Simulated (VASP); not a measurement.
# Cr (Im-3m) in VASP: a series of runs

Runs on Cr. Level: PBEsol. Tasks: single point, relaxation of cell and atoms.

All numbers are computed with VASP 6.6.1; they aren't measurements. Logs are shortened: lines on timing, memory, paths and dates and some standing lists are left out, and cuts for length are marked.

**1. The cell of the first run**

It takes space group Im-3m (No. 229, cubic). The conventional cell has a = 2.813 Å, b = 2.813 Å, c = 2.813 Å, α = 90.00°, β = 90.00°, γ = 90.00°. Cr (site symmetry m-3m) has 14 Cr at 2.44 to 2.81 Å within 3.2 Å.

**2. Single point, PBEsol, collinear spin, ferromagnetic start**

INCAR

```
SYSTEM = Cr
PREC = Accurate ; ENCUT = 500
EDIFF = 1E-6 ; ISMEAR = -1
SIGMA = 0.05 ; LREAL = .False.
LASPH = .True. ; NELM = 200
ALGO = Normal ; ISIF = 2
LWAVE = .False. ; LCHARG = .False.
ISPIN = 2 ; MAGMOM = 3
LORBIT = 11 ; LMAXMIX = 4
GGA = PS ; NBANDS = 16
GGA_COMPAT = .False.
```

KPOINTS

```
regular mesh
0
Gamma
  12 12 12
  0 0 0
```

POSCAR

```
Cr
1.0
   -1.4063680838      1.4063680838      1.4063680838
    1.4063680838     -1.4063680838      1.4063680838
    1.4063680838      1.4063680838     -1.4063680838
Cr
1
Direct
    0.0000000000      0.0000000000      0.0000000000
```

Potentials or basis: VASP PAW PBE potentials, release 64 (Cr_pv).

Run with:

```bash
$ cat potpaw_PBE.64/Cr_pv/POTCAR > POTCAR
$ mpirun -np 1 vasp_std > vasp.out
```

OUTCAR:

```text
SYSTEM = Cr
   PREC = Accurate
   ENCUT = 500
   EDIFF = 1E-6
   ISMEAR = -1
   LREAL = .False.
   LASPH = .True.
   NELM = 200
   ISIF = 2
   ISPIN = 2
   LORBIT = 11
   GGA = PS

 ion  position               nearest neighbor table
   1  0.000  0.000  0.000-

  LATTYP: Found a body centered cubic cell.
 ALAT       =     2.8127361676

  Lattice vectors:

 A1 = (  -1.4063680838,   1.4063680838,   1.4063680838)
 A2 = (   1.4063680838,  -1.4063680838,   1.4063680838)
 A3 = (   1.4063680838,   1.4063680838,  -1.4063680838)

Analysis of symmetry for initial positions (statically):
=====================================================================
 Subroutine PRICEL returns:
 Original cell was already a primitive cell.

 Routine SETGRP: Setting up the symmetry group for a
 body centered cubic supercell.

 Subroutine GETGRP returns: Found 48 space group operations
 (whereof 48 operations were pure point group operations)
 out of a pool of 48 trial point group operations.

The static configuration has the point symmetry O_h .

Analysis of symmetry for dynamics (positions and initial velocities):
=====================================================================
 Subroutine PRICEL returns:
 Original cell was already a primitive cell.

 Routine SETGRP: Setting up the symmetry group for a
 body centered cubic supercell.

 Subroutine GETGRP returns: Found 48 space group operations
 (whereof 48 operations were pure point group operations)
 out of a pool of 48 trial point group operations.

The dynamic configuration has the point symmetry O_h .

Analysis of structural, dynamic, and magnetic symmetry:
=====================================================================
 Subroutine PRICEL returns:
 Original cell was already a primitive cell.

 Routine SETGRP: Setting up the symmetry group for a
 body centered cubic supercell.

 Subroutine GETGRP returns: Found 48 space group operations
 (whereof 48 operations were pure point group operations)
 out of a pool of 48 trial point group operations.

The overall configuration has the point symmetry O_h .

 Subroutine INISYM returns: Found 48 space group operations
 (whereof 48 operations are pure point group operations),
 and found     1 'primitive' translations

----------------------------------------------------------------------------------------

                                     Primitive cell

  volume of cell :      11.1265

  direct lattice vectors                    reciprocal lattice vectors
    -1.406368084  1.406368084  1.406368084     0.000000000  0.355525702  0.355525702
     1.406368084 -1.406368084  1.406368084     0.355525702  0.000000000  0.355525702
     1.406368084  1.406368084 -1.406368084     0.355525702  0.355525702  0.000000000

  length of vectors
     2.435900975  2.435900975  2.435900975     0.502789269  0.502789269  0.502789269

  position of ions in fractional coordinates (direct lattice)
     0.000000000  0.000000000  0.000000000

  ion indices of the primitive-cell ions
   primitive index   ion index
                 1           1

----------------------------------------------------------------------------------------

 KPOINTS: regular mesh

Automatic generation of k-mesh.
 Grid dimensions read from file:
 generate k-points for:   12   12   12

 Generating k-lattice:

  Cartesian coordinates                     Fractional coordinates (reciprocal lattice)
     0.000000000  0.029627142  0.029627142     0.083333333  0.000000000  0.000000000
     0.029627142  0.000000000  0.029627142     0.000000000  0.083333333  0.000000000
     0.029627142  0.029627142  0.000000000     0.000000000  0.000000000  0.083333333

  Length of vectors
     0.041899106  0.041899106  0.041899106

  Shift w.r.t. Gamma in fractional coordinates (k-lattice)
     0.000000000  0.000000000  0.000000000

 Subroutine IBZKPT returns following result:
 ===========================================

 Found     72 irreducible k-points:

 Following reciprocal coordinates:
            Coordinates               Weight
  0.000000  0.000000  0.000000      1.000000
  0.083333  0.000000  0.000000     12.000000
  0.166667  0.000000  0.000000     12.000000
  0.250000  0.000000  0.000000     12.000000
  0.333333  0.000000  0.000000     12.000000
  0.416667  0.000000  0.000000     12.000000
[... 16 lines left out ...]
  0.333333  0.083333  0.083333     24.000000
  0.416667  0.083333  0.083333     12.000000
 [... further k-points ...]
   k-points           NKPTS =     72   k-points in BZ     NKDIM =     72   number of bands    NBANDS=     16
   number of dos      NEDOS =    301   number of ions     NIONS =      1
   total plane-waves  NPLWV =   5832
   dimension x,y,z NGX =    18 NGY =   18 NGZ =   18
   dimension x,y,z NGXF=    36 NGYF=   36 NGZF=   36
   ions per type =               1
   NGX,Y,Z   is equivalent  to a cutoff of  12.28, 12.28, 12.28 a.u.
   NGXF,Y,Z  is equivalent  to a cutoff of  24.57, 24.57, 24.57 a.u.
 SYSTEM =  Cr
   PREC   = accura    normal or accurate (medium, high low for compatibility)
   ISTART =      0    job   : 0-new  1-cont  2-samecut
   ICHARG =      2    charge: 1-file 2-atom 10-const
   ISPIN  =      2    spin polarized calculation?
   LNONCOLLINEAR =      F non collinear calculations
   LSORBIT =      F    spin-orbit coupling
   LASPH  =      T    aspherical Exc in radial PAW
   ENCUT  =  500.0 eV  36.75 Ry    6.06 a.u.   4.44  4.44  4.44*2*pi/ulx,y,z
   NELM   =    200;   NELMIN=  2; NELMDL= -5     # of ELM steps
   EDIFF  = 0.1E-05   stopping-criterion for ELM
   LREAL  =      F    real-space projection
   EDIFFG = 0.1E-04   stopping-criterion for IOM
   NSW    =      0    number of steps for IOM
   IBRION =     -1    ionic relax: 0-MD 1-quasi-New 2-CG
   NFREE  =      0    steps in history (QN), initial steepest desc. (CG)
   ISIF   =      2    stress and relaxation
   ISYM   =      2    0-nonsym 1-usesym 2-fastsym
   POTIM  = 0.5000    time-step for ionic-motion
   TEBEG  =    0.0;   TEEND  =   0.0 temperature during run
   PSTRESS=    0.0 pullay stress
   NELECT =      12.0000    total number of electrons
   NUPDOWN=      -1.0000    fix difference up-down
   EMIN   =  10.00;   EMAX   =-10.00  energy-range for DOS
   EFERMI =   0.00;   METHOD = LEGACY
   ISMEAR =    -1;   SIGMA  =   0.05  broadening in eV -4-tet -1-fermi 0-gaus
   EFERMI_NEDOS =   21; number of points for ismear=-14 and -15
   IALGO  =     38    algorithm
   IMIX   =      4    mixing-type and parameters
     AMIX     =   0.40;   BMIX     =  1.00
     AMIX_MAG =   1.60;   BMIX_MAG =  1.00
  volume/ion in A,a.u.               =      11.13        75.09
  Fermi-wavevector in a.u.,A,eV,Ry     =   1.678867  3.172598 38.349297  2.818594
  Thomas-Fermi vector in A             =   2.762880
   LORBIT       =     11    0 simple, 1 ext, 2 COOP (PROOUT), +10 PAW based schemes
   GGA     = PS    functional components
   LHFCALC =     F    Hartree Fock is set to
   AEXX    =    0.0000 exact exchange contribution
   IVDW    =     0    specifies the selected vdW correction
   LEPSILON=     F    determine dielectric tensor
   LRPA    =     F    only Hartree local field effects (RPA)
 spin polarized calculation
  energy-cutoff  :      500.00
  volume of cell :       11.13
 maximum number of plane-waves:       321
 NGX is ok and might be reduce to    18

 number of electron      12.0000013 magnetization       0.0006460

 number of electron      12.0000013 magnetization      -0.0001996

 Free energy of the ion-electron system (eV)
  ---------------------------------------------------
  ext. energy  EPLUGINS =         0.00000000
  ---------------------------------------------------
  free energy    TOTEN  =       -10.24878127 eV

  energy without entropy =      -10.24508903  energy(sigma->0) =      -10.24693515

 E-fermi :  11.3589     XC(G=0): -14.0523

 val. band max:       11.2648828697   @ k =   0.1667   0.0000   0.0000
 cond. band min:      11.4225163205   @ k =  -0.1667   0.2500   0.0833
 fundamental gap:      0.1576334508
 Fermi energy:        11.3588562196

 spin component 1

 k-point     1 :       0.0000    0.0000    0.0000
  band No.  band energies     occupation
      1     -31.1369      1.00000
      2     -31.1369      1.00000
      3     -31.1369      1.00000
      4       3.3494      1.00000
      5      10.4266      1.00000
      6      10.4266      1.00000
[... 8 lines left out ...]
     15      41.8259      0.00000
     16      46.7069      0.00000
[... 419 lines left out ...]
 k-point    24 :       0.4167    0.0833    0.0833
  band No.  band energies     occupation
      1     -32.1102      1.00000
      2     -31.5113      1.00000
      3     -31.2122      1.00000
      4       7.2233      1.00000
      5       8.7112      1.00000
      6      11.2358      0.92139
[... 8 lines left out ...]
     15      44.1002      0.00000
     16      44.3262      0.00000

 [... further k-points ...]

 spin component 2

 k-point     1 :       0.0000    0.0000    0.0000
  band No.  band energies     occupation
      1     -31.1370      1.00000
      2     -31.1370      1.00000
      3     -31.1370      1.00000
      4       3.3490      1.00000
      5      10.4265      1.00000
      6      10.4266      1.00000
[... 8 lines left out ...]
     15      41.8254      0.00000
     16      46.7065      0.00000
[... 419 lines left out ...]
 k-point    24 :       0.4167    0.0833    0.0833
  band No.  band energies     occupation
      1     -32.1103      1.00000
      2     -31.5114      1.00000
      3     -31.2123      1.00000
      4       7.2231      1.00000
      5       8.7111      1.00000
      6      11.2354      0.92192
[... 8 lines left out ...]
     15      44.0999      0.00000
     16      44.3259      0.00000

 [... further k-points ...]

------------------------ aborting loop because EDIFF is reached ----------------------------------------

  FORCE on cell =-STRESS in cart. coord.  units (eV):
  Direction    XX          YY          ZZ          XY          YZ          ZX
  --------------------------------------------------------------------------------------
  -------------------------------------------------------------------------------------
  Total       -0.0539305     -0.0539305     -0.0539305      0.0000000      0.0000000      0.0000000
  in kB       -7.7658375     -7.7658375     -7.7658375      0.0000000      0.0000000      0.0000000
  external PRESSURE =      -7.7658375 kB  Pullay stress =       0.0000000 kB

 VOLUME and BASIS-vectors are now :
 -----------------------------------------------------------------------------
  energy-cutoff  :      500.00
  volume of cell :       11.13
      direct lattice vectors                 reciprocal lattice vectors
    -1.406368084  1.406368084  1.406368084     0.000000000  0.355525702  0.355525702
     1.406368084 -1.406368084  1.406368084     0.355525702  0.000000000  0.355525702
     1.406368084  1.406368084 -1.406368084     0.355525702  0.355525702  0.000000000

 POSITION                                       TOTAL-FORCE (eV/Angst)
 -----------------------------------------------------------------------------------
      0.00000      0.00000      0.00000         0.000000      0.000000      0.000000
 -----------------------------------------------------------------------------------
    total drift:                                0.000000     -0.000000     -0.000000

  FREE ENERGIE OF THE ION-ELECTRON SYSTEM (eV)
  ---------------------------------------------------
  free  energy   TOTEN  =       -10.2487812725 eV

  energy  without entropy=      -10.2450890339  energy(sigma->0) =      -10.24693515

 total charge

# of ion       s       p       d       tot
------------------------------------------
    1        0.444   6.428   4.270  11.142

 magnetization (x)

# of ion       s       p       d       tot
------------------------------------------
    1       -0.000  -0.000   0.000   0.000
```

Wall time 35 s (1 thread of Intel Xeon 8259CL, shared host); peak memory 0.14 GiB.

Results:

```
Free energy                                           : -10.2488 eV
Pressure                                              : -0.8 GPa
Band gap on the k mesh                                : zero (filled and empty bands overlap)
Net moment                                            : 0.00 μB per cell
Valence electrons inside the program's atomic spheres : Cr 11.14
```

Caveat: an empty level that is flat over the whole mesh can mark a ghost state of the potentials, or a narrow d or f band; the moments typed at the start vanished in this run; the PAW data sets were made with another functional, which shifts forces and pressure a little.

**3. Relaxation of cell and atoms, PBEsol, collinear spin, ferromagnetic start**

This run uses another cell than the first one, of 11.99 Å³/atom.

INCAR

```
SYSTEM = Cr
ALGO = Normal ; EDIFF = 1E-7
EDIFFG = -0.01 ; ENCUT = 500
GGA = PS ; GGA_COMPAT = .False.
IBRION = 2 ; ISIF = 3
ISMEAR = -1 ; ISPIN = 2
LASPH = .True. ; LCHARG = .False.
LMAXMIX = 4 ; LORBIT = 11
LREAL = .False. ; LWAVE = .False.
MAGMOM = 3 ; NELM = 200
NELMIN = 4 ; NSW = 80
PREC = Accurate ; SIGMA = 0.05
```

KPOINTS

```
k-points
0
Gamma
  12 12 12
  0 0 0
```

POSCAR

```
Cr
1.0
   -1.4419500000      1.4419500000      1.4419500000
    1.4419500000     -1.4419500000      1.4419500000
    1.4419500000      1.4419500000     -1.4419500000
Cr
1
Direct
    0.0000000000      0.0000000000      0.0000000000
```

Potentials or basis: VASP PAW PBE potentials, release 64 (Cr_pv).

Run with:

```bash
$ cat potpaw_PBE.64/Cr_pv/POTCAR > POTCAR
$ mpirun -np 1 vasp_std > vasp.out
```

Wall time 95 s (1 thread of Intel Xeon 8259CL, shared host); peak memory 0.14 GiB.

The run converged. Its results:

```
Free energy                                           : -10.2494 eV
Relaxed volume                                        : 11.11 Å³/atom
Relaxed cell                                          : a = 2.435 Å, b = 2.435 Å, c = 2.435 Å, α = 109.47°, β = 109.47°, γ = 109.47°
Space group after relaxing (to 0.1 Å)                 : Im-3m (No. 229)
Energy gained by relaxing                             : 54.8 meV/atom
Ionic steps                                           : 4
Pressure after relaxing                               : -0.1 GPa
Band gap on the k mesh                                : zero (filled and empty bands overlap)
Net moment                                            : 0.00 μB per cell
Valence electrons inside the program's atomic spheres : Cr 11.14
```

The path:
| step | energy change (eV) | largest force (eV/Å) | pressure (GPa) | volume (Å³) |
| --- | --- | --- | --- | --- |
| 1 | 0.0000 | 0.0000 | -18.52 | 11.99 |
| 2 | 0.1314 | 0.0000 | 49.02 | 9.74 |
| 3 | -0.0547 | 0.0000 | -0.87 | 11.14 |
| 4 | -0.0548 | 0.0000 | -0.13 | 11.11 |

Final structure:
```
Cr
1.0
    -1.40576    1.40576    1.40576
     1.40576   -1.40576    1.40576
     1.40576    1.40576   -1.40576
Cr
1
Cartesian
  1.4058 1.4058 -1.4058
```

Levels at points of the mesh, in eV from the Fermi level:
Spin up:
```
           k point  band 4  band 5  band 6  band 7  band 8  band 9
(0.00, 0.00, 0.00)   -8.01   -0.93   -0.93   -0.93    1.20    1.20
(0.50, 0.00, 0.00)   -4.64   -2.58    1.22    1.22    1.57    3.06
(0.50, 0.50, 0.50)   -4.58   -4.58    2.64    2.64    2.64    7.15
```
Spin down:
| k point | band 3 | band 4 | band 5 | band 6 | band 7 | band 8 | band 9 | band 10 |
| --- | --- | --- | --- | --- | --- | --- | --- | --- |
| (0.00, 0.00, 0.00) | -42.49 | -8.01 | -0.93 | -0.93 | -0.93 | 1.20 | 1.20 | 7.15 |
| (0.50, 0.00, 0.00) | -42.50 | -4.64 | -2.58 | 1.22 | 1.22 | 1.57 | 3.06 | 7.15 |
| (0.50, 0.50, 0.50) | -43.21 | -4.58 | -4.58 | 2.64 | 2.64 | 2.64 | 7.15 | 10.94 |

Caveat: an empty level that is flat over the whole mesh can mark a ghost state of the potentials, or a narrow d or f band; the moments typed at the start vanished in this run; the PAW data sets were made with another functional, which shifts forces and pressure a little.

The gap in the log of VASP goes by the Fermi energy; the results here count the filled bands.